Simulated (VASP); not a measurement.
# AcSiOs (P-6m2) in VASP: notebook

The runs below take AcSiOs through single point, relaxation of shape and atoms at fixed volume, with PBEsol.

Everything below comes from runs of VASP 6.6.1. Logs are shortened: lines on timing, memory, paths and dates and some standing lists are left out, and cuts for length are marked.

### Step 1. The cell of the first run

The structure is hexagonal, space group P-6m2 (No. 187). Conventional cell: a = 4.333 Å, b = 4.333 Å, c = 5.323 Å, α = 90.00°, β = 90.00°, γ = 120.00°. Ac (site symmetry -6m2) has 6 Os at 3.65 Å and 6 Si at 3.65 Å and 6 Ac at 4.33 Å within 4.8 Å. Os (site symmetry -6m2) has 3 Si at 2.50 Å within 3.3 Å. Within 3.3 Å of Si (site symmetry -6m2) lie 3 Os at 2.50 Å.

### Step 2. Single point, PBEsol

File INCAR:

```
ALGO     = Normal         # electronic algorithm
EDIFF    = 1E-6           # SCF threshold, eV
ENCUT    = 520            # plane-wave cutoff, eV
GGA      = PS             # functional
ISIF     = 2              # what is computed and relaxed
ISMEAR   = 0              # smearing method
LASPH    = True           # aspherical terms in the spheres
LCHARG   = False          # write CHGCAR
LREAL    = False          # projectors in reciprocal space
LWAVE    = False          # write WAVECAR
NBANDS   = 18             # bands
NELM     = 100            # most SCF steps
PREC     = Accurate       # precision mode
SIGMA    = 0.05           # smearing width, eV
```

File KPOINTS:

```
k-points
0
Gamma
  6 6 4
```

File POSCAR:

```
AcSiOs
1.0
    4.3329299469      0.0000000000      0.0000000000
   -2.1664649735      3.7524274068      0.0000000000
    0.0000000000      0.0000000000      5.3234253604
Ac Os Si
1 1 1
Direct
    0.0000000000      0.0000000000      0.0000000000
    0.6666666667      0.3333333333      0.5000000000
    0.3333333333      0.6666666667      0.5000000000
```

Potentials or basis: VASP PAW PBE potentials, release 64 (Ac, Os, Si).

Launch:

```sh
> cat potpaw_PBE.64/Ac/POTCAR potpaw_PBE.64/Os/POTCAR potpaw_PBE.64/Si/POTCAR > POTCAR
> mpirun -np 1 vasp_std > vasp.out
```

OUTCAR:

```text
EDIFF = 1E-6
   ENCUT = 520
   GGA = PS
   ISIF = 2
   ISMEAR = 0
   LASPH = True
   LREAL = False
   NELM = 100
   PREC = Accurate

 ion  position               nearest neighbor table
   1  0.000  0.000  0.000-
   2  0.667  0.333  0.500-   3 2.50   3 2.50   3 2.50
   3  0.333  0.667  0.500-   2 2.50   2 2.50   2 2.50

  LATTYP: Found a hexagonal cell.
 ALAT       =     4.3329299469
 C/A-ratio  =     1.2285971446

  Lattice vectors:

 A1 = (   4.3329299469,   0.0000000000,   0.0000000000)
 A2 = (  -2.1664649735,   3.7524274068,   0.0000000000)
 A3 = (   0.0000000000,   0.0000000000,   5.3234253604)

Analysis of symmetry for initial positions (statically):
=====================================================================
 Subroutine PRICEL returns:
 Original cell was already a primitive cell.

 Routine SETGRP: Setting up the symmetry group for a
 hexagonal supercell.

 Subroutine GETGRP returns: Found 12 space group operations
 (whereof 12 operations were pure point group operations)
 out of a pool of 24 trial point group operations.

The static configuration has the point symmetry D_3h.

Analysis of symmetry for dynamics (positions and initial velocities):
=====================================================================
 Subroutine PRICEL returns:
 Original cell was already a primitive cell.

 Routine SETGRP: Setting up the symmetry group for a
 hexagonal supercell.

 Subroutine GETGRP returns: Found 12 space group operations
 (whereof 12 operations were pure point group operations)
 out of a pool of 24 trial point group operations.

The dynamic configuration has the point symmetry D_3h.

 Subroutine INISYM returns: Found 12 space group operations
 (whereof 12 operations are pure point group operations),
 and found     1 'primitive' translations

----------------------------------------------------------------------------------------

                                     Primitive cell

  volume of cell :      86.5536

  direct lattice vectors                    reciprocal lattice vectors
     4.332929947  0.000000000  0.000000000     0.230790715  0.133247081  0.000000000
    -2.166464974  3.752427407  0.000000000     0.000000000  0.266494163  0.000000000
     0.000000000  0.000000000  5.323425360     0.000000000  0.000000000  0.187848975

  length of vectors
     4.332929947  4.332929947  5.323425360     0.266494163  0.266494163  0.187848975

  position of ions in fractional coordinates (direct lattice)
     0.000000000  0.000000000  0.000000000
     0.666666667  0.333333333  0.500000000
     0.333333333  0.666666667  0.500000000

  ion indices of the primitive-cell ions
   primitive index   ion index
                 1           1
                 2           2
                 3           3

----------------------------------------------------------------------------------------

 KPOINTS: k-points

Automatic generation of k-mesh.
 Grid dimensions read from file:
 generate k-points for:    6    6    4

 Generating k-lattice:

  Cartesian coordinates                     Fractional coordinates (reciprocal lattice)
     0.038465119  0.022207847  0.000000000     0.166666667 -0.000000000  0.000000000
     0.000000000  0.044415694  0.000000000     0.000000000  0.166666667  0.000000000
     0.000000000  0.000000000  0.046962244     0.000000000  0.000000000  0.250000000

  Length of vectors
     0.044415694  0.044415694  0.046962244

  Shift w.r.t. Gamma in fractional coordinates (k-lattice)
     0.000000000  0.000000000  0.000000000

 Subroutine IBZKPT returns following result:
 ===========================================

 Found     21 irreducible k-points:

 Following reciprocal coordinates:
            Coordinates               Weight
  0.000000  0.000000  0.000000      1.000000
  0.166667  0.000000  0.000000      6.000000
  0.333333  0.000000  0.000000      6.000000
  0.500000 -0.000000  0.000000      3.000000
  0.166667  0.166667  0.000000      6.000000
  0.333333  0.166667  0.000000     12.000000
[... 13 lines left out ...]
  0.333333  0.166667  0.500000     12.000000
  0.333333  0.333333  0.500000      2.000000
   k-points           NKPTS =     21   k-points in BZ     NKDIM =     21   number of bands    NBANDS=     18
   number of dos      NEDOS =    301   number of ions     NIONS =      3
   total plane-waves  NPLWV =  40960
   dimension x,y,z NGX =    32 NGY =   32 NGZ =   40
   dimension x,y,z NGXF=    64 NGYF=   64 NGZF=   80
   ions per type =               1   1   1
   NGX,Y,Z   is equivalent  to a cutoff of  12.28, 12.28, 12.49 a.u.
   NGXF,Y,Z  is equivalent  to a cutoff of  24.56, 24.56, 24.98 a.u.
 SYSTEM =  unknown system
   PREC   = accura    normal or accurate (medium, high low for compatibility)
   ISTART =      0    job   : 0-new  1-cont  2-samecut
   ICHARG =      2    charge: 1-file 2-atom 10-const
   ISPIN  =      1    spin polarized calculation?
   LNONCOLLINEAR =      F non collinear calculations
   LSORBIT =      F    spin-orbit coupling
   LASPH  =      T    aspherical Exc in radial PAW
   ENCUT  =  520.0 eV  38.22 Ry    6.18 a.u.   8.06  8.06  9.90*2*pi/ulx,y,z
   NELM   =    100;   NELMIN=  2; NELMDL= -5     # of ELM steps
   EDIFF  = 0.1E-05   stopping-criterion for ELM
   LREAL  =      F    real-space projection
   EDIFFG = 0.1E-04   stopping-criterion for IOM
   NSW    =      0    number of steps for IOM
   IBRION =     -1    ionic relax: 0-MD 1-quasi-New 2-CG
   NFREE  =      0    steps in history (QN), initial steepest desc. (CG)
   ISIF   =      2    stress and relaxation
   ISYM   =      2    0-nonsym 1-usesym 2-fastsym
   POTIM  = 0.5000    time-step for ionic-motion
   TEBEG  =    0.0;   TEEND  =   0.0 temperature during run
   PSTRESS=    0.0 pullay stress
   NELECT =      23.0000    total number of electrons
   NUPDOWN=      -1.0000    fix difference up-down
   EMIN   =  10.00;   EMAX   =-10.00  energy-range for DOS
[... 5 lines left out ...]
     AMIX     =   0.40;   BMIX     =  1.00
     AMIX_MAG =   1.60;   BMIX_MAG =  1.00
  volume/ion in A,a.u.               =      28.85       194.70
  Fermi-wavevector in a.u.,A,eV,Ry     =   1.052501  1.988938 15.071959  1.107758
  Thomas-Fermi vector in A             =   2.187586
   LORBIT       =      0    0 simple, 1 ext, 2 COOP (PROOUT), +10 PAW based schemes
   GGA     = PS    functional components
   LHFCALC =     F    Hartree Fock is set to
   AEXX    =    0.0000 exact exchange contribution
   IVDW    =     0    specifies the selected vdW correction
   LEPSILON=     F    determine dielectric tensor
   LRPA    =     F    only Hartree local field effects (RPA)
 non-spin polarized calculation
 Gauss-broadening in eV      SIGMA  =   0.05
  energy-cutoff  :      520.00
  volume of cell :       86.55
 maximum number of plane-waves:      2352
   NGX = 17   NGY = 17   NGZ = 19

 number of electron      22.9999998 magnetization

 Free energy of the ion-electron system (eV)
  ---------------------------------------------------
  ext. energy  EPLUGINS =         0.00000000
  ---------------------------------------------------
  free energy    TOTEN  =       -22.50789054 eV

  energy without entropy =      -22.49978639  energy(sigma->0) =      -22.50383846

 E-fermi :   5.4155     XC(G=0): -10.0333

 val. band max:        5.3899584363   @ k =   0.5000  -0.0000   0.2500
 cond. band min:       5.4254354748   @ k =   0.3333   0.1667   0.5000
 fundamental gap:      0.0354770384
 Fermi energy:         5.4155497673

 k-point     1 :       0.0000    0.0000    0.0000
  band No.  band energies     occupation
      1     -30.1893      2.00000
      2      -9.7973      2.00000
      3      -9.6597      2.00000
      4      -9.6597      2.00000
      5      -3.3795      2.00000
      6       2.2178      2.00000
[... 10 lines left out ...]
     17       8.8531      0.00000
     18       9.1950      0.00000

 k-point     2 :       0.1667    0.0000    0.0000
  band No.  band energies     occupation
      1     -30.1842      2.00000
      2      -9.7965      2.00000
      3      -9.7781      2.00000
      4      -9.6889      2.00000
      5      -3.0676      2.00000
      6       1.8691      2.00000
[... 10 lines left out ...]
     17       9.0309      0.00000
     18       9.1521      0.00000

 k-point     3 :       0.3333    0.0000    0.0000
  band No.  band energies     occupation
      1     -30.1739      2.00000
      2     -10.0505      2.00000
      3      -9.7464      2.00000
      4      -9.7391      2.00000
      5      -2.3286      2.00000
      6       1.3021      2.00000
[... 10 lines left out ...]
     17       9.0094      0.00000
     18       9.3502      0.00000

 k-point     4 :       0.5000   -0.0000    0.0000
  band No.  band energies     occupation
      1     -30.1688      2.00000
      2     -10.1692      2.00000
      3      -9.7746      2.00000
      4      -9.7192      2.00000
      5      -1.8485      2.00000
      6       1.0278      2.00000
[... 312 lines left out ...]
      4      -9.7557      2.00000
      5      -2.3327      2.00000
      6       1.8238      2.00000
[... 10 lines left out ...]
     17       9.4029      0.00000
     18       9.8741      0.00000

 k-point    20 :       0.3333    0.1667    0.5000
  band No.  band energies     occupation
      1     -30.1684      2.00000
      2     -10.0849      2.00000
      3      -9.8403      2.00000
      4      -9.7712      2.00000
      5      -1.9984      2.00000
      6       1.5296      2.00000
[... 10 lines left out ...]
     17       9.6237      0.00000
     18       9.7962      0.00000

 k-point    21 :       0.3333    0.3333    0.5000
  band No.  band energies     occupation
      1     -30.1658      2.00000
      2     -10.0125      2.00000
      3      -9.9910      2.00000
      4      -9.7538      2.00000
      5      -1.8187      2.00000
      6       1.2422      2.00000
[... 10 lines left out ...]
     17       9.6233      0.00000
     18       9.6907      0.00000

------------------------ aborting loop because EDIFF is reached ----------------------------------------

  FORCE on cell =-STRESS in cart. coord.  units (eV):
  Direction    XX          YY          ZZ          XY          YZ          ZX
  --------------------------------------------------------------------------------------
  -------------------------------------------------------------------------------------
  Total       -8.4394167     -8.4394167     -8.5827410      0.0000000     -0.0000000      0.0000000
  in kB     -156.2204478   -156.2204478   -158.8734958      0.0000000     -0.0000000      0.0000000
  external PRESSURE =    -157.1047971 kB  Pullay stress =       0.0000000 kB

 VOLUME and BASIS-vectors are now :
 -----------------------------------------------------------------------------
  energy-cutoff  :      520.00
  volume of cell :       86.55
      direct lattice vectors                 reciprocal lattice vectors
     4.332929947  0.000000000  0.000000000     0.230790715  0.133247081  0.000000000
    -2.166464974  3.752427407  0.000000000     0.000000000  0.266494163  0.000000000
     0.000000000  0.000000000  5.323425360     0.000000000  0.000000000  0.187848975

 POSITION                                       TOTAL-FORCE (eV/Angst)
 -----------------------------------------------------------------------------------
      0.00000      0.00000      0.00000        -0.000000      0.000000      0.000000
      2.16646      1.25081      2.66171        -0.000000      0.000000      0.000000
     -0.00000      2.50162      2.66171         0.000000     -0.000000      0.000000
 -----------------------------------------------------------------------------------
    total drift:                                0.000000     -0.000000      0.000000

  FREE ENERGIE OF THE ION-ELECTRON SYSTEM (eV)
  ---------------------------------------------------
  free  energy   TOTEN  =       -22.5078905410 eV

  energy  without entropy=      -22.4997863850  energy(sigma->0) =      -22.50383846
```

Wall time 36 s (1 thread of AMD EPYC 7R13 (Zen 3), shared host); peak memory 0.2 GiB.

Results:

* Free energy: -22.5079 eV
* Pressure: -15.7 GPa
* Band gap on the k mesh: zero (an odd number of electrons rules out a gap without spin polarisation)

Caveat: the cell stands under tension; the PAW data sets were made with another functional, which shifts forces and pressure a little; spin-orbit coupling is left out, which moves the levels of the heavy elements.

### Step 3. Relaxation of shape and atoms at fixed volume, PBEsol

File INCAR:

```
SYSTEM = AcSiOs
ALGO = Normal
EDIFF = 1E-6
EDIFFG = -0.04
ENCUT = 600
GGA = PS
IBRION = 2
ISIF = 4
ISMEAR = 0
LASPH = .TRUE.
LCHARG = .FALSE.
LREAL = .FALSE.
LWAVE = .FALSE.
NELM = 100
NSW = 60
PREC = Accurate
SIGMA = 0.05
```

File KPOINTS:

```
k-points
0
G
  6 6 4
  0 0 0
```

File POSCAR:

```
AcSiOs
1.0
    4.5274331541      0.0000000000      0.0000000000
   -2.2637165771      3.9208721254      0.0000000000
    0.0000000000      0.0000000000      4.8758508324
Ac Os Si
1 1 1
Direct
    0.0000000000      0.0000000000      0.0000000000
    0.6666666667      0.3333333333      0.5000000000
    0.3333333333      0.6666666667      0.5000000000
```

Potentials or basis: VASP PAW PBE potentials, release 64 (Ac, Os, Si).

Launch:

```sh
> cat potpaw_PBE.64/Ac/POTCAR potpaw_PBE.64/Os/POTCAR potpaw_PBE.64/Si/POTCAR > POTCAR
> mpirun -np 1 vasp_std > vasp.out
```

Run time: 1.8 min. Hardware: 1 thread of AMD EPYC 7R13 (Zen 3), shared host; peak memory 0.22 GiB.

The run converged. Its results:

```
Free energy               : -22.5079 eV
Energy gained by relaxing : 52.1 meV/atom
Ionic steps               : 4
Pressure after relaxing   : -15.8 GPa
Band gap on the k mesh    : zero (an odd number of electrons rules out a gap without spin polarisation)
```

Stress tensor (GPa, compression positive):
```
-15.70   0.00   0.00
  0.00 -15.70   0.00
  0.00   0.00 -15.88
```

Step by step:
| step | energy change (eV) | largest force (eV/Å) | pressure (GPa) | volume (Å³) |
| --- | --- | --- | --- | --- |
| 1 | 0.0000 | 0.0000 | -17.46 | 86.55 |
| 2 | -0.1161 | 0.0000 | -16.77 | 86.55 |
| 3 | -0.1556 | 0.0000 | -15.61 | 86.55 |
| 4 | -0.1564 | 0.0000 | -15.76 | 86.55 |

Final structure:
```
Ac Os Si
1.0
     4.33764    0.00000    0.00000
    -2.16882    3.75651    0.00000
     0.00000    0.00000    5.31186
Ac Os Si
1 1 1
Direct
  0.00000 0.00000 0.00000
  0.66667 0.33333 0.50000
  0.33333 0.66667 0.50000
```

Levels at points of the mesh, in eV from the Fermi level:
| k point | band 8 | band 9 | band 10 | band 11 | band 12 | band 13 | band 14 | band 15 |
| --- | --- | --- | --- | --- | --- | --- | --- | --- |
| (0.00, 0.00, 0.00) | -2.75 | -1.06 | -1.06 | -0.95 | 0.66 | 1.36 | 1.36 | 2.67 |
| (0.50, 0.00, 0.00) | -1.94 | -1.89 | -1.47 | -1.38 | 0.31 | 0.62 | 0.82 | 2.76 |
| (0.00, 0.00, 0.50) | -3.27 | -1.23 | -1.23 | -0.91 | 1.29 | 2.45 | 2.45 | 2.66 |
| (0.50, 0.00, 0.50) | -1.99 | -1.59 | -1.07 | -0.92 | -0.20 | -0.20 | 0.52 | 3.71 |

Caveat: the PAW data sets were made with another functional, which shifts forces and pressure a little; spin-orbit coupling is left out, which moves the levels of the heavy elements.

The gap in the log of VASP goes by the Fermi energy; the results here count the filled bands.